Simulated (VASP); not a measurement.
# RaF2 (Fm-3m) in VASP: notebook

Runs on RaF2. Level: PBE. Tasks: single point.

Program: VASP 6.6.1. These are calculated values, not measurements. Logs are shortened: lines on timing, memory, paths and dates and some standing lists are left out, and cuts for length are marked.

**1. The cell of the first run**

The structure is cubic, space group Fm-3m (No. 225). Conventional cell: a = 6.493 Å, b = 6.493 Å, c = 6.493 Å, α = 90.00°, β = 90.00°, γ = 90.00°. Ra (site symmetry m-3m) has 8 F at 2.81 Å within 3.7 Å. F (site symmetry -43m) has 4 Ra at 2.81 Å and 6 F at 3.25 Å within 3.7 Å.

**2. Single point, PBE (22.81 Å³/atom)**

Contents of INCAR:

```
SYSTEM = RaF2
PREC = Accurate ; ENCUT = 520
EDIFF = 1E-6 ; ISMEAR = -1
SIGMA = 0.05 ; LREAL = .FALSE.
LASPH = .TRUE. ; NELM = 80
ALGO = Normal ; ISIF = 2
LWAVE = .FALSE. ; LCHARG = .FALSE.
GGA = PE ; NBANDS = 19
```

Contents of KPOINTS:

```
regular mesh
0
G
  7 7 7
  0 0 0
```

Contents of POSCAR:

```
RaF2
1.0
    0.0000000000      3.2464472266      3.2464472266
    3.2464472266      0.0000000000      3.2464472266
    3.2464472266      3.2464472266      0.0000000000
Ra F
1 2
Direct
    0.0000000000      0.0000000000      0.0000000000
    0.7500000000      0.7500000000      0.7500000000
    0.2500000000      0.2500000000      0.2500000000
```

Potentials or basis: VASP PAW PBE potentials, release 64 (Ra_sv, F).

Launch:

```
$ cat potpaw_PBE.64/Ra_sv/POTCAR potpaw_PBE.64/F/POTCAR > POTCAR
$ mpirun -np 1 vasp_std > vasp.out
```

OUTCAR:

```text
SYSTEM = RaF2
   PREC = Accurate
   ENCUT = 520
   EDIFF = 1E-6
   ISMEAR = -1
   LREAL = .FALSE.
   LASPH = .TRUE.
   NELM = 80
   ISIF = 2
   GGA = PE

 ion  position               nearest neighbor table
   1  0.000  0.000  0.000-
   2  0.750  0.750  0.750-
   3  0.250  0.250  0.250-

  LATTYP: Found a face centered cubic cell.
 ALAT       =     6.4928944532

  Lattice vectors:

 A1 = (   0.0000000000,   3.2464472266,   3.2464472266)
 A2 = (   3.2464472266,   0.0000000000,   3.2464472266)
 A3 = (   3.2464472266,   3.2464472266,   0.0000000000)

Analysis of symmetry for initial positions (statically):
=====================================================================
 Subroutine PRICEL returns:
 Original cell was already a primitive cell.

 Routine SETGRP: Setting up the symmetry group for a
 face centered cubic supercell.

 Subroutine GETGRP returns: Found 48 space group operations
 (whereof 48 operations were pure point group operations)
 out of a pool of 48 trial point group operations.

The static configuration has the point symmetry O_h .

Analysis of symmetry for dynamics (positions and initial velocities):
=====================================================================
 Subroutine PRICEL returns:
 Original cell was already a primitive cell.

 Routine SETGRP: Setting up the symmetry group for a
 face centered cubic supercell.

 Subroutine GETGRP returns: Found 48 space group operations
 (whereof 48 operations were pure point group operations)
 out of a pool of 48 trial point group operations.

The dynamic configuration has the point symmetry O_h .

 Subroutine INISYM returns: Found 48 space group operations
 (whereof 48 operations are pure point group operations),
 and found     1 'primitive' translations

----------------------------------------------------------------------------------------

                                     Primitive cell

  volume of cell :      68.4313

  direct lattice vectors                    reciprocal lattice vectors
     0.000000000  3.246447227  3.246447227    -0.154014517  0.154014517  0.154014517
[... 75 lines left out ...]
   ISTART =      0    job   : 0-new  1-cont  2-samecut
   ICHARG =      2    charge: 1-file 2-atom 10-const
   ISPIN  =      1    spin polarized calculation?
   LNONCOLLINEAR =      F non collinear calculations
   LSORBIT =      F    spin-orbit coupling
   LASPH  =      T    aspherical Exc in radial PAW
   ENCUT  =  520.0 eV  38.22 Ry    6.18 a.u.   8.54  8.54  8.54*2*pi/ulx,y,z
   NELM   =     80;   NELMIN=  2; NELMDL= -5     # of ELM steps
   EDIFF  = 0.1E-05   stopping-criterion for ELM
   LREAL  =      F    real-space projection
   EDIFFG = 0.1E-04   stopping-criterion for IOM
   NSW    =      0    number of steps for IOM
   IBRION =     -1    ionic relax: 0-MD 1-quasi-New 2-CG
   NFREE  =      0    steps in history (QN), initial steepest desc. (CG)
   ISIF   =      2    stress and relaxation
   ISYM   =      2    0-nonsym 1-usesym 2-fastsym
   POTIM  = 0.5000    time-step for ionic-motion
   TEBEG  =    0.0;   TEEND  =   0.0 temperature during run
   PSTRESS=    0.0 pullay stress
   NELECT =      24.0000    total number of electrons
   NUPDOWN=      -1.0000    fix difference up-down
   EMIN   =  10.00;   EMAX   =-10.00  energy-range for DOS
   EFERMI =   0.00;   METHOD = LEGACY
   ISMEAR =    -1;   SIGMA  =   0.05  broadening in eV -4-tet -1-fermi 0-gaus
   EFERMI_NEDOS =   21; number of points for ismear=-14 and -15
   IALGO  =     38    algorithm
   IMIX   =      4    mixing-type and parameters
     AMIX     =   0.40;   BMIX     =  1.00
     AMIX_MAG =   1.60;   BMIX_MAG =  1.00
  volume/ion in A,a.u.               =      22.81       153.93
  Fermi-wavevector in a.u.,A,eV,Ry     =   1.154499  2.181687 18.134770  1.332868
  Thomas-Fermi vector in A             =   2.291135
   LORBIT       =      0    0 simple, 1 ext, 2 COOP (PROOUT), +10 PAW based schemes
   GGA     = PE    functional components
   LHFCALC =     F    Hartree Fock is set to
   AEXX    =    0.0000 exact exchange contribution
   IVDW    =     0    specifies the selected vdW correction
   LEPSILON=     F    determine dielectric tensor
   LRPA    =     F    only Hartree local field effects (RPA)
 non-spin polarized calculation
  energy-cutoff  :      520.00
  volume of cell :       68.43
 maximum number of plane-waves:      1868
 NGX is ok and might be reduce to    36
   NGX = 17   NGY = 17   NGZ = 17

 number of electron      23.9999982 magnetization

 Free energy of the ion-electron system (eV)
  ---------------------------------------------------
  ext. energy  EPLUGINS =         0.00000000
  ---------------------------------------------------
  free energy    TOTEN  =       -16.33388017 eV

  energy without entropy =      -16.33388017  energy(sigma->0) =      -16.33388017

 E-fermi :  -0.1074     XC(G=0):  -8.4921

 val. band max:       -1.2912778905   @ k =  -0.2857   0.2857   0.0000
 cond. band min:       4.5704091782   @ k =   0.0000   0.0000   0.0000
 fundamental gap:      5.8616870688
 Fermi energy:        -0.1074394707

 k-point     1 :       0.0000    0.0000    0.0000
  band No.  band energies     occupation
      1     -26.2886      2.00000
      2     -20.2465      2.00000
      3     -20.1664      2.00000
      4      -7.8544      2.00000
      5      -7.8544      2.00000
      6      -7.8544      2.00000
[... 417 lines left out ...]
      6      -7.9894      2.00000
[... 11 lines left out ...]
     18      10.9606      0.00000
     19      11.8200      0.00000

------------------------ aborting loop because EDIFF is reached ----------------------------------------

  FORCE on cell =-STRESS in cart. coord.  units (eV):
  Direction    XX          YY          ZZ          XY          YZ          ZX
  --------------------------------------------------------------------------------------
  -------------------------------------------------------------------------------------
  Total       -0.5044169     -0.5044169     -0.5044169      0.0000000      0.0000000      0.0000000
  in kB      -11.8098717    -11.8098717    -11.8098717      0.0000000      0.0000000      0.0000000
  external PRESSURE =     -11.8098717 kB  Pullay stress =       0.0000000 kB

 VOLUME and BASIS-vectors are now :
 -----------------------------------------------------------------------------
  energy-cutoff  :      520.00
  volume of cell :       68.43
      direct lattice vectors                 reciprocal lattice vectors
     0.000000000  3.246447227  3.246447227    -0.154014517  0.154014517  0.154014517
     3.246447227  0.000000000  3.246447227     0.154014517 -0.154014517  0.154014517
     3.246447227  3.246447227  0.000000000     0.154014517  0.154014517 -0.154014517

 POSITION                                       TOTAL-FORCE (eV/Angst)
 -----------------------------------------------------------------------------------
      0.00000      0.00000      0.00000         0.000000      0.000000      0.000000
      4.86967      4.86967      4.86967        -0.000000     -0.000000      0.000000
      1.62322      1.62322      1.62322        -0.000000      0.000000     -0.000000
 -----------------------------------------------------------------------------------
    total drift:                                0.000000      0.000000      0.000000

  FREE ENERGIE OF THE ION-ELECTRON SYSTEM (eV)
  ---------------------------------------------------
  free  energy   TOTEN  =       -16.3338801651 eV

  energy  without entropy=      -16.3338801651  energy(sigma->0) =      -16.33388017
```

OSZICAR:

```text
N       E                     dE             d eps       ncg     rms          rms(c)
DAV:   1     0.220690494998E+03    0.22069E+03   -0.11356E+04   760   0.116E+03
DAV:   2    -0.161077600064E+01   -0.22230E+03   -0.21592E+03   974   0.287E+02
DAV:   3    -0.179048348703E+02   -0.16294E+02   -0.16255E+02  1080   0.919E+01
DAV:   4    -0.182418480438E+02   -0.33701E+00   -0.33681E+00  1232   0.136E+01
DAV:   5    -0.182459393340E+02   -0.40913E-02   -0.40905E-02  1033   0.108E+00    0.100E+01
DAV:   6    -0.162936304661E+02    0.19523E+01   -0.81520E+00   832   0.218E+01    0.321E+00
DAV:   7    -0.163106591323E+02   -0.17029E-01   -0.57399E-01   882   0.520E+00    0.750E+00
DAV:   8    -0.163110369260E+02   -0.37779E-03   -0.11867E-02  1238   0.723E-01    0.754E+00
DAV:   9    -0.163432831383E+02   -0.32246E-01   -0.15565E-01   826   0.304E+00    0.215E+00
DAV:  10    -0.163387322158E+02    0.45509E-02   -0.46220E-02   823   0.152E+00    0.562E+00
DAV:  11    -0.163342344138E+02    0.44978E-02   -0.11892E-02   990   0.676E-01    0.280E+00
DAV:  12    -0.163336382293E+02    0.59618E-03   -0.10638E-02  1005   0.676E-01    0.207E-01
DAV:  13    -0.163338939528E+02   -0.25572E-03   -0.82835E-04  1031   0.202E-01    0.213E-01
DAV:  14    -0.163339244755E+02   -0.30523E-04   -0.32612E-05  1001   0.395E-02    0.306E-01
DAV:  15    -0.163338793155E+02    0.45160E-04   -0.13145E-04   903   0.797E-02    0.450E-02
DAV:  16    -0.163338798420E+02   -0.52643E-06   -0.13214E-05  1172   0.234E-02    0.181E-02
DAV:  17    -0.163338801651E+02   -0.32316E-06   -0.28131E-07   669   0.383E-03
   1 F= -.16333880E+02 E0= -.16333880E+02  d E =-.598799E-10
```

stdout:

```text
POSCAR found type information on POSCAR RaF
 POSCAR found :  2 types and       3 ions
 scaLAPACK will be used
 LDA part: xc-table for (Slater+PW92), standard interpolation
 POSCAR, INCAR and KPOINTS ok, starting setup
 FFT: planning ... GRIDC
 FFT: planning ... GRID_SOFT
 FFT: planning ... GRID
 WAVECAR not read
 entering main loop
```

Run time: 36 s. Hardware: 1 thread of Intel Xeon 6975P-C (Granite Rapids), shared host; peak memory 0.2 GiB.

What came out:

* Free energy: -16.3339 eV
* Pressure: -1.2 GPa
* Band gap on the k mesh: 5.86 eV (least direct gap 5.96 eV)

Levels at points of the mesh, in eV from the valence-band top:
| k point | band 8 | band 9 | band 10 | band 11 | band 12 | band 13 | band 14 | band 15 | band 16 | band 17 |
| --- | --- | --- | --- | --- | --- | --- | --- | --- | --- | --- |
| (0.00, 0.00, 0.00) | -1.25 | -1.25 | -0.10 | -0.10 | -0.10 | 5.86 | 9.60 | 9.60 | 11.49 | 11.49 |

Caveat: spin-orbit coupling is left out, which moves the levels of the heavy elements; an odd mesh through Γ misses points on the zone boundary, where band edges can lie.

**3. Single point, PBE (20.66 Å³/atom)**

This run uses another cell than the first one, of 20.66 Å³/atom.

Contents of INCAR:

```
PREC = Accurate ; ENCUT = 520
EDIFF = 1E-6 ; ISMEAR = -1
SIGMA = 0.05 ; LREAL = F
LASPH = T ; NELM = 60
ALGO = Normal ; ISIF = 2
LWAVE = F ; LCHARG = T
GGA = PE ; LELF = T
LVHAR = T ; NBANDS = 19
```

Contents of KPOINTS:

```
Automatic mesh
0
Gamma
  7 7 7
```

Contents of POSCAR:

```
RaF2
1.0
    0.0000000000      3.1409676979      3.1409676979
    3.1409676979      0.0000000000      3.1409676979
    3.1409676979      3.1409676979      0.0000000000
Ra F
1 2
Direct
    0.0000000000      0.0000000000      0.0000000000
    0.7500000000      0.7500000000      0.7500000000
    0.2500000000      0.2500000000      0.2500000000
```

Potentials or basis: VASP PAW PBE potentials, release 64 (Ra_sv, F).

Launch:

```
$ cat potpaw_PBE.64/Ra_sv/POTCAR potpaw_PBE.64/F/POTCAR > POTCAR
$ mpirun -np 1 vasp_std > vasp.out
```

Run time: 27 s. Hardware: 1 thread of Intel Xeon 6975P-C (Granite Rapids), shared host; peak memory 0.21 GiB.

Results (log left out):

* Free energy: -16.2707 eV
* Pressure: 4.4 GPa
* Band gap on the k mesh: 6.22 eV (least direct gap 6.41 eV)

Levels at points of the mesh, in eV from the valence-band top:
```
           k point  band 9  band 10  band 11  band 12  band 13  band 14  band 15  band 16
(0.00, 0.00, 0.00)   -1.57    -0.19    -0.19    -0.19     6.22     9.97     9.97    12.25
```

Caveat: the cell stands under pressure; spin-orbit coupling is left out, which moves the levels of the heavy elements; an odd mesh through Γ misses points on the zone boundary, where band edges can lie.
